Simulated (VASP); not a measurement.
# Ca3Mg13S16 (P1) in VASP: single point with HSE06

Aim: the single point of Ca3Mg13S16 with HSE06.

Everything below comes from runs of VASP 6.6.1. Logs are shortened: lines on timing, memory, paths and dates and some standing lists are left out, and cuts for length are marked.

### 1 The cell of the first run

The typed cell holds 64 atoms: a = 10.552 Å, b = 10.552 Å, c = 10.552 Å, α = 90.00°, β = 90.00°, γ = 90.00°.

### 2 Single point, HSE06

Contents of POSCAR:

```
Ca3Mg13S16
1.0
   10.5521080000      0.0000000000      0.0000000000
    0.0000000000     10.5521080000      0.0000000000
    0.0000000000      0.0000000000     10.5521080000
S Ca Mg
32 6 26
Direct
    0.2587950000      0.0006950000      0.9996430000
    0.2511620000      0.0002180000      0.4998270000
    0.2509780000      0.5007170000      0.9985480000
    0.2501860000      0.5002960000      0.5004190000
    0.7405100000      0.0007260000      0.9989420000
    0.7484190000      0.0002950000      0.5007450000
    0.7486270000      0.5008650000      0.9903000000
    0.7491640000      0.5001990000      0.5088350000
    0.9902190000      0.2598280000      0.9974390000
    0.9978970000      0.2521660000      0.5023080000
    0.9910280000      0.7422490000      0.9915100000
    0.9979190000      0.7486570000      0.5092530000
    0.5096690000      0.2523380000      0.9907130000
    0.5015120000      0.2506860000      0.5090540000
    0.5100730000      0.7488970000      0.9972930000
    0.5018470000      0.7496960000      0.5024030000
    0.0014730000      0.0079790000      0.2588180000
    0.0007770000      0.0014500000      0.7407960000
    0.0088880000      0.4921310000      0.2505620000
    0.0017170000      0.4997340000      0.7488950000
    0.4979960000      0.9918930000      0.2510070000
    0.4991750000      0.9996280000      0.7488570000
    0.4906510000      0.5081560000      0.2498400000
    0.4981740000      0.5014150000      0.7494990000
    0.2418260000      0.2485330000      0.2593050000
    0.2490170000      0.2500450000      0.7398970000
    0.2575320000      0.7516770000      0.2593690000
    0.2507050000      0.7511660000      0.7400960000
    0.7580560000      0.2410750000      0.2512270000
    0.7512250000      0.2488970000      0.7482700000
    0.7419100000      0.7592110000      0.2511630000
    0.7493440000      0.7523220000      0.7485100000
    0.9970180000      0.0023290000      0.9981980000
    0.2498780000      0.2516880000      0.9976750000
    0.2534180000      0.7497610000      0.9980380000
    0.7496690000      0.5001650000      0.2498820000
    0.9998920000      0.7502630000      0.2534800000
    0.4999500000      0.2485780000      0.2516600000
    0.9997470000      0.0022230000      0.5012730000
    0.9985790000      0.4996760000      0.9956930000
    0.0012920000      0.4990290000      0.5034020000
    0.5015690000      0.9984850000      0.9974380000
    0.4998570000      0.9986210000      0.5018160000
    0.5009770000      0.5021190000      0.9957990000
    0.4984460000      0.5018640000      0.5035640000
    0.2483940000      0.2502660000      0.5009680000
    0.2519750000      0.7503940000      0.5011550000
    0.7497930000      0.2505810000      0.9954120000
    0.7510400000      0.2488470000      0.5032440000
    0.7480450000      0.7506480000      0.9956910000
    0.7484500000      0.7519020000      0.5033480000
    0.2513830000      0.0001990000      0.2547110000
    0.2514290000      0.0004320000      0.7446690000
    0.2498880000      0.5003090000      0.2531280000
    0.2501010000      0.5004500000      0.7464590000
    0.7475920000      0.0001290000      0.2520920000
    0.7478560000      0.0005760000      0.7475640000
    0.7496280000      0.5005460000      0.7492380000
    0.9998270000      0.2502510000      0.2543410000
    0.9984280000      0.2519790000      0.7466230000
    0.9982650000      0.7489270000      0.7476100000
    0.5017710000      0.2505470000      0.7484610000
    0.5000250000      0.7511770000      0.2524790000
    0.5016250000      0.7504400000      0.7481400000
```

Contents of INCAR.step1:

```
SYSTEM = Ca3Mg13S16
PREC = Accurate ; ENCUT = 520
EDIFF = 1E-5 ; ISMEAR = -1
SIGMA = 0.05 ; LREAL = Auto
LASPH = .True. ; NELM = 100
ALGO = Normal ; ISIF = 2
LWAVE = .True. ; GGA = PE
NBANDS = 190 ; LUSENCCL = .False.
```

Contents of INCAR.step2:

```
SYSTEM = Ca3Mg13S16
PREC = Accurate ; ENCUT = 520
EDIFF = 1E-7 ; ISMEAR = -1
SIGMA = 0.05 ; LREAL = Auto
LASPH = .True. ; NELM = 100
ALGO = Normal ; ISIF = 2
LWAVE = .False. ; LCHARG = .True.
GGA = PE ; LHFCALC = .True.
HFSCREEN = 0.2079 ; PRECFOCK = Fast
LELF = .True. ; LVHAR = .True.
ISTART = 1 ; NBANDS = 190
LUSENCCL = .False.
```

Contents of KPOINTS:

```
regular mesh
0
Gamma
  1 1 1
  0 0 0
```

Potentials or basis: VASP PAW PBE potentials, release 64 (S, Ca_sv, Mg).

Run with:

```bash
cat potpaw_PBE.64/S/POTCAR potpaw_PBE.64/Ca_sv/POTCAR potpaw_PBE.64/Mg/POTCAR > POTCAR
cp INCAR.step1 INCAR
mpirun -np 1 vasp_gam > vasp.out
cp INCAR.step2 INCAR
mpirun -np 1 vasp_gam > vasp.out
```

OUTCAR:

```text
SYSTEM = Ca3Mg13S16
   PREC = Accurate
   ENCUT = 520
   EDIFF = 1E-7
   ISMEAR = -1
   LREAL = Auto
   LASPH = .True.
   NELM = 100
   ISIF = 2
   GGA = PE
   LHFCALC = .True.
   HFSCREEN = 0.2079
   PRECFOCK = Fast
   ISTART = 1

 ion  position               nearest neighbor table
   1  0.259  0.001  1.000-  42 2.56  35 2.65  34 2.65  53 2.69  52 2.69  33 2.76
   2  0.251  0.000  0.500-  53 2.58  52 2.59  43 2.62  47 2.64  46 2.64  39 2.65
   3  0.251  0.501  0.999-  34 2.63  35 2.63  44 2.64  55 2.66  40 2.66  54 2.69
   4  0.250  0.500  0.500-  55 2.60  54 2.61  45 2.62  41 2.63  46 2.64  47 2.64
   5  0.741  0.001  0.999-  42 2.52  48 2.64  50 2.64  57 2.65  56 2.67  33 2.71
   6  0.748  0.000  0.501-  57 2.60  51 2.62  43 2.62  49 2.62  56 2.62  39 2.65
[... 56 lines left out ...]
  63  0.500  0.751  0.252-  21 2.54  31 2.55  27 2.56  23 2.57  16 2.64  15 2.69
  64  0.502  0.750  0.748-  16 2.59  32 2.61  24 2.63  22 2.63  15 2.63  28 2.65

  LATTYP: Found a simple cubic cell.
 ALAT       =    10.5521080000

  Lattice vectors:

 A1 = (  10.5521080000,   0.0000000000,   0.0000000000)
 A2 = (   0.0000000000,  10.5521080000,   0.0000000000)
 A3 = (   0.0000000000,   0.0000000000,  10.5521080000)

Analysis of symmetry for initial positions (statically):
=====================================================================
 Subroutine PRICEL returns:
 Original cell was already a primitive cell.

 Routine SETGRP: Setting up the symmetry group for a
 simple cubic supercell.

 Subroutine GETGRP returns: Found  1 space group operations
 (whereof  1 operations were pure point group operations)
 out of a pool of 48 trial point group operations.

The static configuration has the point symmetry C_1 .

Analysis of symmetry for dynamics (positions and initial velocities):
=====================================================================
 Subroutine PRICEL returns:
 Original cell was already a primitive cell.

 Routine SETGRP: Setting up the symmetry group for a
 simple cubic supercell.

 Subroutine GETGRP returns: Found  1 space group operations
 (whereof  1 operations were pure point group operations)
 out of a pool of 48 trial point group operations.

The dynamic configuration has the point symmetry C_1 .

 Subroutine INISYM returns: Found  1 space group operations
 (whereof  1 operations are pure point group operations),
 and found     1 'primitive' translations

----------------------------------------------------------------------------------------

                                     Primitive cell

  volume of cell :    1174.9454

  direct lattice vectors                    reciprocal lattice vectors
    10.552108000  0.000000000  0.000000000     0.094767794  0.000000000  0.000000000
     0.000000000 10.552108000  0.000000000     0.000000000  0.094767794  0.000000000
     0.000000000  0.000000000 10.552108000     0.000000000  0.000000000  0.094767794

  length of vectors
    10.552108000 10.552108000 10.552108000     0.094767794  0.094767794  0.094767794

  position of ions in fractional coordinates (direct lattice)
     0.258795000  0.000695000  0.999643000
     0.251162000  0.000218000  0.499827000
     0.250978000  0.500717000  0.998548000
     0.250186000  0.500296000  0.500419000
     0.740510000  0.000726000  0.998942000
     0.748419000  0.000295000  0.500745000
[... 56 lines left out ...]
     0.500025000  0.751177000  0.252479000
     0.501625000  0.750440000  0.748140000

  ion indices of the primitive-cell ions
   primitive index   ion index
                 1           1
                 2           2
                 3           3
                 4           4
                 5           5
                 6           6
[... 56 lines left out ...]
                63          63
                64          64

----------------------------------------------------------------------------------------

 KPOINTS: regular mesh

Automatic generation of k-mesh.
 Grid dimensions read from file:
 generate k-points for:    1    1    1

 Generating k-lattice:

  Cartesian coordinates                     Fractional coordinates (reciprocal lattice)
     0.094767794  0.000000000  0.000000000     1.000000000  0.000000000  0.000000000
     0.000000000  0.094767794  0.000000000     0.000000000  1.000000000  0.000000000
     0.000000000  0.000000000  0.094767794     0.000000000  0.000000000  1.000000000

  Length of vectors
     0.094767794  0.094767794  0.094767794

  Shift w.r.t. Gamma in fractional coordinates (k-lattice)
     0.000000000  0.000000000  0.000000000

 Subroutine IBZKPT returns following result:
 ===========================================

 Found      1 irreducible k-points:

 Following reciprocal coordinates:
            Coordinates               Weight
  0.000000  0.000000  0.000000      1.000000
   k-points           NKPTS =      1   k-points in BZ     NKDIM =      1   number of bands    NBANDS=    190
   number of dos      NEDOS =    301   number of ions     NIONS =     64
   total plane-waves  NPLWV = 512000
   dimension x,y,z NGX =    80 NGY =   80 NGZ =   80
   dimension x,y,z NGXF=   160 NGYF=  160 NGZF=  160
   ions per type =              32   6  26
   NGX,Y,Z   is equivalent  to a cutoff of  12.60, 12.60, 12.60 a.u.
   NGXF,Y,Z  is equivalent  to a cutoff of  25.21, 25.21, 25.21 a.u.
 SYSTEM =  Ca3Mg13S16
   PREC   = accura    normal or accurate (medium, high low for compatibility)
   ISTART =      1    job   : 0-new  1-cont  2-samecut
   ICHARG =      0    charge: 1-file 2-atom 10-const
   ISPIN  =      1    spin polarized calculation?
   LNONCOLLINEAR =      F non collinear calculations
   LSORBIT =      F    spin-orbit coupling
   LASPH  =      T    aspherical Exc in radial PAW
   ENCUT  =  520.0 eV  38.22 Ry    6.18 a.u.  19.62 19.62 19.62*2*pi/ulx,y,z
   NELM   =    100;   NELMIN=  2; NELMDL=  0     # of ELM steps
   EDIFF  = 0.1E-06   stopping-criterion for ELM
   LREAL  =      T    real-space projection
   EDIFFG = 0.1E-05   stopping-criterion for IOM
   NSW    =      0    number of steps for IOM
   IBRION =     -1    ionic relax: 0-MD 1-quasi-New 2-CG
   NFREE  =      0    steps in history (QN), initial steepest desc. (CG)
   ISIF   =      2    stress and relaxation
   ISYM   =      3    0-nonsym 1-usesym 2-fastsym
   POTIM  = 0.5000    time-step for ionic-motion
   TEBEG  =    0.0;   TEEND  =   0.0 temperature during run
   PSTRESS=    0.0 pullay stress
   NELECT =     304.0000    total number of electrons
   NUPDOWN=      -1.0000    fix difference up-down
   EMIN   =  10.00;   EMAX   =-10.00  energy-range for DOS
   EFERMI =   0.00;   METHOD = LEGACY
   ISMEAR =    -1;   SIGMA  =   0.05  broadening in eV -4-tet -1-fermi 0-gaus
   EFERMI_NEDOS =   21; number of points for ismear=-14 and -15
   IALGO  =     38    algorithm
   IMIX   =      1    mixing-type and parameters
     AMIX     =   0.40;   BMIX     =  1.00
     AMIX_MAG =   1.60;   BMIX_MAG =  1.00
  volume/ion in A,a.u.               =      18.36       123.89
  Fermi-wavevector in a.u.,A,eV,Ry     =   1.043182  1.971328 14.806253  1.088229
  Thomas-Fermi vector in A             =   2.177880
   LORBIT       =      0    0 simple, 1 ext, 2 COOP (PROOUT), +10 PAW based schemes
   GGA     = PE    functional components
   LHFCALC =     T    Hartree Fock is set to
   PRECFOCK=fast      Normal, Fast or Accurate (Low or Medium for compatibility)
   ENCUT4O =  -1.0   cutoff for four orbital integrals eV
   NKREDX  =     1    reduce k-point grid by
   NKREDY  =     1    reduce k-point grid by
   NKREDZ  =     1    reduce k-point grid by
   AEXX    =    0.2500 exact exchange contribution
   HFSCREEN=    0.2079 screening length (either q_TF or 0.3 A-1)
   HFSCREENC=   0.2079 screening length for correlation (either q_TF or 0.3 A-1)
   ENCUTFOCK=  -1.0 apply spherical cutoff to Coloumb kernel
   IVDW    =     0    specifies the selected vdW correction
   LEPSILON=     F    determine dielectric tensor
   LRPA    =     F    only Hartree local field effects (RPA)
 non-spin polarized calculation
  energy-cutoff  :      520.00
  volume of cell :     1174.95
 maximum number of plane-waves:     15732
 NGX is ok and might be reduce to    80

 number of electron     303.9999996 magnetization

 Free energy of the ion-electron system (eV)
  ---------------------------------------------------
  ext. energy  EPLUGINS =         0.00000000
  ---------------------------------------------------
  free energy    TOTEN  =      -324.55890943 eV

  energy without entropy =     -324.55890943  energy(sigma->0) =     -324.55890943

 E-fermi :   4.2907     XC(G=0):  -8.0315

 val. band max:        2.9755736966   @ k =   0.0000   0.0000   0.0000
 cond. band min:       6.9741386086   @ k =   0.0000   0.0000   0.0000
 fundamental gap:      3.9985649119
 Fermi energy:         4.2906551717

 k-point     1 :       0.0000    0.0000    0.0000
  band No.  band energies     occupation
      1     -39.0755      2.00000
      2     -39.0701      2.00000
      3     -39.0091      2.00000
      4     -39.0030      2.00000
      5     -38.8752      2.00000
      6     -38.8653      2.00000
[... 156 lines left out ...]
    163       8.4846      0.00000
    164       8.5042      0.00000
 [bands above 164 left out]

------------------------ aborting loop because EDIFF is reached ----------------------------------------

  FORCE on cell =-STRESS in cart. coord.  units (eV):
  Direction    XX          YY          ZZ          XY          YZ          ZX
  --------------------------------------------------------------------------------------
  -------------------------------------------------------------------------------------
  Total        6.2262272      9.5509465      6.3684181     -0.0830646     -0.0893641      0.0167245
  in kB        8.4901989     13.0238478      8.6840930     -0.1132685     -0.1218585      0.0228059
  external PRESSURE =      10.0660466 kB  Pullay stress =       0.0000000 kB

 VOLUME and BASIS-vectors are now :
 -----------------------------------------------------------------------------
  energy-cutoff  :      520.00
  volume of cell :     1174.95
      direct lattice vectors                 reciprocal lattice vectors
    10.552108000  0.000000000  0.000000000     0.094767794  0.000000000  0.000000000
     0.000000000 10.552108000  0.000000000     0.000000000  0.094767794  0.000000000
     0.000000000  0.000000000 10.552108000     0.000000000  0.000000000  0.094767794

 POSITION                                       TOTAL-FORCE (eV/Angst)
 -----------------------------------------------------------------------------------
      2.73083      0.00733     10.54834         0.090394      0.002102      0.011688
      2.65029      0.00230      5.27423        -0.002968      0.005162      0.004316
      2.64835      5.28362     10.53679         0.003207     -0.003334      0.022863
      2.63999      5.27918      5.28048         0.010981      0.005450     -0.008726
      7.81394      0.00766     10.54094        -0.089669     -0.005973      0.004760
      7.89740      0.00311      5.28392         0.008530      0.004888     -0.013323
[... 56 lines left out ...]
      5.27632      7.92650      2.66419        -0.000931      0.006398      0.009414
      5.29320      7.91872      7.89445         0.010866     -0.000725     -0.012487
 -----------------------------------------------------------------------------------
    total drift:                               -0.006156     -0.004544      0.004667

  FREE ENERGIE OF THE ION-ELECTRON SYSTEM (eV)
  ---------------------------------------------------
  free  energy   TOTEN  =      -324.5589094270 eV

  energy  without entropy=     -324.5589094270  energy(sigma->0) =     -324.55890943
```

It took 10 min on 1 × NVIDIA H100 80GB with 1 thread of AMD EPYC 7R13 (Zen 3), shared host; peak memory 1.8 GiB.

Results:

```yaml
Free_energy: -324.5589 eV
Pressure: 1.0 GPa
Largest_force: 0.166 eV/Å
Band_gap_on_the_k_mesh: 4.00 eV
```

Forces on the atoms (eV/Å):
```
S    0.090  0.002  0.012
S   -0.003  0.005  0.004
S    0.003 -0.003  0.023
S    0.011  0.005 -0.009
S   -0.090 -0.006  0.005
S    0.009  0.005 -0.013
S   -0.002 -0.008 -0.062
S    0.003  0.010  0.070
S   -0.092  0.088  0.005
S    0.001  0.000 -0.011
S   -0.103 -0.102 -0.081
S    0.001  0.001  0.084
S    0.084  0.000 -0.064
S    0.011  0.019  0.078
S    0.094 -0.002  0.013
S    0.003 -0.011 -0.010
S    0.018  0.104  0.069
S    0.005 -0.018 -0.078
S    0.091 -0.080 -0.008
S   -0.002  0.011  0.010
S   -0.010 -0.089 -0.019
S   -0.020  0.012  0.012
S   -0.087  0.082 -0.005
S   -0.005 -0.015  0.001
S   -0.091 -0.002  0.067
S   -0.002 -0.019 -0.080
S    0.100  0.012  0.078
S   -0.018  0.004 -0.081
S    0.090 -0.083 -0.006
S   -0.013 -0.003  0.005
S   -0.073  0.087  0.000
S    0.017 -0.005  0.004
Ca  -0.001  0.003 -0.001
Ca  -0.010 -0.002  0.001
Ca  -0.008  0.003 -0.005
Ca  -0.002 -0.001 -0.001
Ca  -0.003  0.000  0.000
Ca   0.001  0.006 -0.006
Mg  -0.001  0.003  0.010
Mg  -0.006 -0.005 -0.023
Mg   0.006 -0.006  0.022
Mg   0.017 -0.009 -0.009
Mg   0.001 -0.010  0.014
Mg   0.011  0.006 -0.023
Mg  -0.009  0.005  0.021
Mg  -0.008 -0.001  0.011
Mg   0.006  0.000  0.009
Mg  -0.003  0.002 -0.022
Mg   0.004 -0.011  0.020
Mg  -0.015  0.004 -0.022
Mg  -0.010  0.008  0.020
Mg   0.010 -0.002  0.034
Mg   0.012  0.003 -0.035
Mg   0.003 -0.003  0.019
Mg   0.002  0.004 -0.020
Mg  -0.013 -0.001  0.014
Mg  -0.008 -0.001 -0.009
Mg  -0.001  0.000 -0.003
Mg  -0.001 -0.003  0.021
Mg  -0.008  0.010 -0.020
Mg  -0.006 -0.005 -0.019
Mg   0.010 -0.001 -0.010
Mg  -0.001  0.006  0.009
Mg   0.011 -0.001 -0.012
```

Levels at points of the mesh, in eV from the valence-band top:
```
           k point  band 150  band 151  band 152  band 153  band 154  band 155
(0.00, 0.00, 0.00)     -0.03     -0.02      0.00      4.00      4.17      4.27
```

Caveat: the k points lie up to 0.60 Å⁻¹ apart; the PAW data sets were made with another functional, which shifts forces and pressure a little. A k mesh can miss the band edges.
